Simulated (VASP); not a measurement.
# Au (Fm-3m) in VASP: relaxation of cell and atoms with PBEsol

Aim: the relaxation of cell and atoms of Au with PBEsol.

Program: VASP 6.6.1. These are calculated values, not measurements. Logs are shortened: lines on timing, memory, paths and dates and some standing lists are left out, and cuts for length are marked.

## 1. The cell of the first run

It takes space group Fm-3m (No. 225, cubic). The conventional cell has a = 4.070 Å, b = 4.070 Å, c = 4.070 Å, α = 90.00°, β = 90.00°, γ = 90.00°. Au (site symmetry m-3m) has 12 Au at 2.88 Å within 3.8 Å.

## 2. Relaxation of cell and atoms, PBEsol

The input, INCAR:

```
SYSTEM = Au
  PREC = Accurate
  ENCUT = 500
  EDIFF = 1E-7
  ISMEAR = -1
  SIGMA = 0.05
  LREAL = .False.
  LASPH = .True.
  NELM = 120
  ALGO = Normal
  ISIF = 3
  LWAVE = .False.
  LCHARG = .False.
  GGA = PS
  IBRION = 2
  NSW = 80
  EDIFFG = -0.02
  GGA_COMPAT = .False.
  NELMIN = 4
```

The input, KPOINTS:

```
regular mesh
0
Gamma
  6 6 6
  0 0 0
```

The input, POSCAR:

```
Au
1.0
    4.0700000000      0.0000000000      0.0000000000
    0.0000000000      4.0700000000      0.0000000000
    0.0000000000      0.0000000000      4.0700000000
Au
4
Direct
    0.0000000000      0.0000000000      0.0000000000
    0.0000000000      0.5000000000      0.5000000000
    0.5000000000      0.0000000000      0.5000000000
    0.5000000000      0.5000000000      0.0000000000
```

Potentials or basis: VASP PAW PBE potentials, release 64 (Au).

The run is started by

```sh
> cat potpaw_PBE.64/Au/POTCAR > POTCAR
> mpirun -np 1 vasp_std > vasp.out
```

OUTCAR:

```text
SYSTEM = Au
   PREC = Accurate
   ENCUT = 500
   EDIFF = 1E-7
   ISMEAR = -1
   LREAL = .False.
   LASPH = .True.
   NELM = 120
   ISIF = 3
   GGA = PS
   IBRION = 2
   NSW = 80
   EDIFFG = -0.02
   NELMIN = 4

 ion  position               nearest neighbor table
   1  0.000  0.000  0.000-   2 2.88   3 2.88   4 2.88   2 2.88   3 2.88   2 2.88   4 2.88   2 2.88
                             3 2.88   4 2.88   3 2.88   4 2.88
   2  0.000  0.500  0.500-   1 2.88   3 2.88   4 2.88   1 2.88   4 2.88   1 2.88   3 2.88   1 2.88
                             3 2.88   4 2.88   4 2.88   3 2.88
   3  0.500  0.000  0.500-   1 2.88   2 2.88   4 2.88   1 2.88   4 2.88   2 2.88   4 2.88   4 2.88
                             1 2.88   2 2.88   1 2.88   2 2.88
   4  0.500  0.500  0.000-   1 2.88   2 2.88   3 2.88   2 2.88   3 2.88   1 2.88   3 2.88   3 2.88
                             1 2.88   2 2.88   2 2.88   1 2.88

  LATTYP: Found a simple cubic cell.
 ALAT       =     4.0700000000

  Lattice vectors:

 A1 = (   4.0700000000,   0.0000000000,   0.0000000000)
 A2 = (   0.0000000000,   4.0700000000,   0.0000000000)
 A3 = (   0.0000000000,   0.0000000000,   4.0700000000)

Analysis of symmetry for initial positions (statically):
=====================================================================
 Subroutine PRICEL returns following result:

  LATTYP: Found a face centered cubic cell.
 ALAT       =     4.0700000000

  Lattice vectors:

 A1 = (   2.0350000000,  -2.0350000000,   0.0000000000)
 A2 = (   2.0350000000,   0.0000000000,   2.0350000000)
 A3 = (   0.0000000000,  -2.0350000000,   2.0350000000)

   4 primitive cells build up your supercell.

 Routine SETGRP: Setting up the symmetry group for a
 simple cubic supercell.

 Subroutine GETGRP returns: Found 48 space group operations
 (whereof 48 operations were pure point group operations)
 out of a pool of 48 trial point group operations.

The static configuration has the point symmetry O_h .

Analysis of symmetry for dynamics (positions and initial velocities):
=====================================================================
 Subroutine PRICEL returns following result:

  LATTYP: Found a face centered cubic cell.
 ALAT       =     4.0700000000

  Lattice vectors:

 A1 = (   2.0350000000,  -2.0350000000,   0.0000000000)
 A2 = (   2.0350000000,   0.0000000000,   2.0350000000)
 A3 = (   0.0000000000,  -2.0350000000,   2.0350000000)

   4 primitive cells build up your supercell.

 Routine SETGRP: Setting up the symmetry group for a
 simple cubic supercell.

 Subroutine GETGRP returns: Found 48 space group operations
 (whereof 48 operations were pure point group operations)
 out of a pool of 48 trial point group operations.

The dynamic configuration has the point symmetry O_h .

 Subroutine INISYM returns: Found 48 space group operations
 (whereof 48 operations are pure point group operations),
 and found     4 'primitive' translations

----------------------------------------------------------------------------------------

                                     Primitive cell

  volume of cell :      16.8548

  direct lattice vectors                    reciprocal lattice vectors
     2.035000000 -2.035000000  0.000000000     0.245700246 -0.245700246 -0.245700246
     2.035000000  0.000000000  2.035000000     0.245700246  0.245700246  0.245700246
     0.000000000 -2.035000000  2.035000000    -0.245700246 -0.245700246  0.245700246

  length of vectors
     2.877924599  2.877924599  2.877924599     0.425565309  0.425565309  0.425565309

  position of ions in fractional coordinates (direct lattice)
     0.000000000  0.000000000  0.000000000

  ion indices of the primitive-cell ions
   primitive index   ion index
                 1           1

----------------------------------------------------------------------------------------

 KPOINTS: regular mesh

Automatic generation of k-mesh.
 Grid dimensions read from file:
 generate k-points for:    6    6    6

 Generating k-lattice:

  Cartesian coordinates                     Fractional coordinates (reciprocal lattice)
     0.040950041  0.000000000  0.000000000     0.166666667  0.000000000  0.000000000
     0.000000000  0.040950041  0.000000000     0.000000000  0.166666667  0.000000000
     0.000000000  0.000000000  0.040950041     0.000000000  0.000000000  0.166666667

  Length of vectors
     0.040950041  0.040950041  0.040950041

  Shift w.r.t. Gamma in fractional coordinates (k-lattice)
     0.000000000  0.000000000  0.000000000

 Subroutine IBZKPT returns following result:
 ===========================================

 Found     20 irreducible k-points:

 Following reciprocal coordinates:
            Coordinates               Weight
  0.000000  0.000000  0.000000      1.000000
  0.166667  0.000000  0.000000      6.000000
  0.333333  0.000000  0.000000      6.000000
  0.500000  0.000000  0.000000      3.000000
  0.166667  0.166667  0.000000     12.000000
  0.333333  0.166667  0.000000     24.000000
[... 12 lines left out ...]
  0.500000  0.500000  0.333333      6.000000
  0.500000  0.500000  0.500000      1.000000
   k-points           NKPTS =     20   k-points in BZ     NKDIM =     20   number of bands    NBANDS=     26
   number of dos      NEDOS =    301   number of ions     NIONS =      4
   total plane-waves  NPLWV =  27000
   dimension x,y,z NGX =    30 NGY =   30 NGZ =   30
   dimension x,y,z NGXF=    60 NGYF=   60 NGZF=   60
   ions per type =               4
   NGX,Y,Z   is equivalent  to a cutoff of  12.25, 12.25, 12.25 a.u.
   NGXF,Y,Z  is equivalent  to a cutoff of  24.51, 24.51, 24.51 a.u.
 SYSTEM =  Au
   PREC   = accura    normal or accurate (medium, high low for compatibility)
   ISTART =      0    job   : 0-new  1-cont  2-samecut
   ICHARG =      2    charge: 1-file 2-atom 10-const
   ISPIN  =      1    spin polarized calculation?
   LNONCOLLINEAR =      F non collinear calculations
   LSORBIT =      F    spin-orbit coupling
   LASPH  =      T    aspherical Exc in radial PAW
   ENCUT  =  500.0 eV  36.75 Ry    6.06 a.u.   7.42  7.42  7.42*2*pi/ulx,y,z
   NELM   =    120;   NELMIN=  4; NELMDL= -5     # of ELM steps
   EDIFF  = 0.1E-06   stopping-criterion for ELM
   LREAL  =      F    real-space projection
   EDIFFG = -.2E-01   stopping-criterion for IOM
   NSW    =     80    number of steps for IOM
   IBRION =      2    ionic relax: 0-MD 1-quasi-New 2-CG
   NFREE  =      1    steps in history (QN), initial steepest desc. (CG)
   ISIF   =      3    stress and relaxation
   ISYM   =      2    0-nonsym 1-usesym 2-fastsym
   POTIM  = 0.5000    time-step for ionic-motion
   TEBEG  =    0.0;   TEEND  =   0.0 temperature during run
   PSTRESS=    0.0 pullay stress
   NELECT =      44.0000    total number of electrons
   NUPDOWN=      -1.0000    fix difference up-down
   EMIN   =  10.00;   EMAX   =-10.00  energy-range for DOS
   EFERMI =   0.00;   METHOD = LEGACY
   ISMEAR =    -1;   SIGMA  =   0.05  broadening in eV -4-tet -1-fermi 0-gaus
   EFERMI_NEDOS =   21; number of points for ismear=-14 and -15
   IALGO  =     38    algorithm
   IMIX   =      4    mixing-type and parameters
     AMIX     =   0.40;   BMIX     =  1.00
     AMIX_MAG =   1.60;   BMIX_MAG =  1.00
  volume/ion in A,a.u.               =      16.85       113.74
  Fermi-wavevector in a.u.,A,eV,Ry     =   1.420032  2.683470 27.436005  2.016489
  Thomas-Fermi vector in A             =   2.540990
   LORBIT       =      0    0 simple, 1 ext, 2 COOP (PROOUT), +10 PAW based schemes
   GGA     = PS    functional components
   LHFCALC =     F    Hartree Fock is set to
   AEXX    =    0.0000 exact exchange contribution
   IVDW    =     0    specifies the selected vdW correction
   LEPSILON=     F    determine dielectric tensor
   LRPA    =     F    only Hartree local field effects (RPA)
 conjugate gradient relaxation of ions
 non-spin polarized calculation
  energy-cutoff  :      500.00
  volume of cell :       67.42
 maximum number of plane-waves:      1743
 NGX is ok and might be reduce to    30

--------------------------------------- Ionic step        1  -------------------------------------------

 number of electron      43.9999985 magnetization

 Free energy of the ion-electron system (eV)
  ---------------------------------------------------
  ext. energy  EPLUGINS =         0.00000000
  ---------------------------------------------------
  free energy    TOTEN  =       -15.67630943 eV

  energy without entropy =      -15.66042421  energy(sigma->0) =      -15.66836682

------------------------ aborting loop because EDIFF is reached ----------------------------------------

  FORCE on cell =-STRESS in cart. coord.  units (eV):
  Direction    XX          YY          ZZ          XY          YZ          ZX
  --------------------------------------------------------------------------------------
  -------------------------------------------------------------------------------------
  Total        0.6864755      0.6864755      0.6864755     -0.0000000     -0.0000000      0.0000000
  in kB       16.3136975     16.3136975     16.3136975     -0.0000000     -0.0000000      0.0000000
  external PRESSURE =      16.3136975 kB  Pullay stress =       0.0000000 kB
[... 61 lines left out ...]
  energy  without entropy=      -15.6546155419  energy(sigma->0) =      -15.66244610

--------------------------------------- Ionic step        3  -------------------------------------------

 number of electron      43.9999982 magnetization

 Free energy of the ion-electron system (eV)
  ---------------------------------------------------
  ext. energy  EPLUGINS =         0.00000000
  ---------------------------------------------------
  free energy    TOTEN  =       -15.67937330 eV

  energy without entropy =      -15.66357323  energy(sigma->0) =      -15.67147326

 E-fermi :   9.3272     XC(G=0): -12.8965

 val. band max:        9.2133471110   @ k =   0.3333   0.3333   0.0000
 cond. band min:       9.3861602749   @ k =   0.3333   0.3333   0.1667
 fundamental gap:      0.1728131639
 Fermi energy:         9.3271845468

 k-point     1 :       0.0000    0.0000    0.0000
  band No.  band energies     occupation
      1      -0.6305      2.00000
      2       2.2215      2.00000
      3       2.2215      2.00000
      4       2.2215      2.00000
      5       2.5446      2.00000
      6       2.5446      2.00000
[... 600 lines left out ...]
  FREE ENERGIE OF THE ION-ELECTRON SYSTEM (eV)
  ---------------------------------------------------
  free  energy   TOTEN  =       -15.6793732967 eV

  energy  without entropy=      -15.6635732268  energy(sigma->0) =      -15.67147326

 reached required accuracy - stopping structural energy minimisation
```

Run time: 45 s. Hardware: 1 thread of Intel Xeon (Emerald Rapids), shared host; peak memory 0.18 GiB.

What came out:

- Free energy: -15.6794 eV
- Relaxed volume: 17.01 Å³/atom
- Relaxed cell: a = 4.082 Å, b = 4.082 Å, c = 4.082 Å, α = 90.00°, β = 90.00°, γ = 90.00°
- Space group after relaxing (to 0.1 Å): Fm-3m (No. 225)
- Energy gained by relaxing: 0.8 meV/atom
- Ionic steps: 3
- Pressure after relaxing: 0.0 GPa
- Band gap on the k mesh: zero (bands 22 and 23 overlap by 2.16 eV)

The path:
```
step  energy change (eV)  largest force (eV/Å)  pressure (GPa)  volume (Å³)
   1              0.0000                0.0000            1.63        67.42
   2              0.0060                0.0000           -2.65        69.11
   3             -0.0031                0.0000            0.00        68.03
```

Final structure:
```
Au
1.0
     4.08227    0.00000    0.00000
     0.00000    4.08227    0.00000
     0.00000    0.00000    4.08227
Au
4
Cartesian
  0.0000 0.0000 0.0000
  0.0000 2.0411 2.0411
  2.0411 0.0000 2.0411
  2.0411 2.0411 0.0000
```

Levels at points of the mesh, in eV from the Fermi level:
| k point | band 18 | band 19 | band 20 | band 21 | band 22 | band 23 | band 24 | band 25 | band 26 |
| --- | --- | --- | --- | --- | --- | --- | --- | --- | --- |
| (0.00, 0.00, 0.00) | -1.64 | -1.64 | -1.64 | -1.64 | 0.93 | 0.93 | 0.93 | 5.74 | 5.74 |
| (0.50, 0.00, 0.00) | -3.33 | -2.61 | -2.61 | -1.64 | -1.64 | 4.68 | 4.68 | 6.25 | 6.25 |
| (0.50, 0.50, 0.00) | -3.19 | -3.19 | -3.19 | -0.30 | -0.30 | -0.30 | -0.30 | 8.48 | 8.48 |
| (0.50, 0.50, 0.50) | -1.96 | -1.96 | -1.96 | -1.05 | -1.05 | -1.05 | -1.05 | 3.05 | 3.05 |

Caveat: the PAW data sets were made with another functional, which shifts forces and pressure a little; spin-orbit coupling is left out, which moves the levels of the heavy elements.

The gap in the log of VASP goes by the Fermi energy; the results here count the filled bands.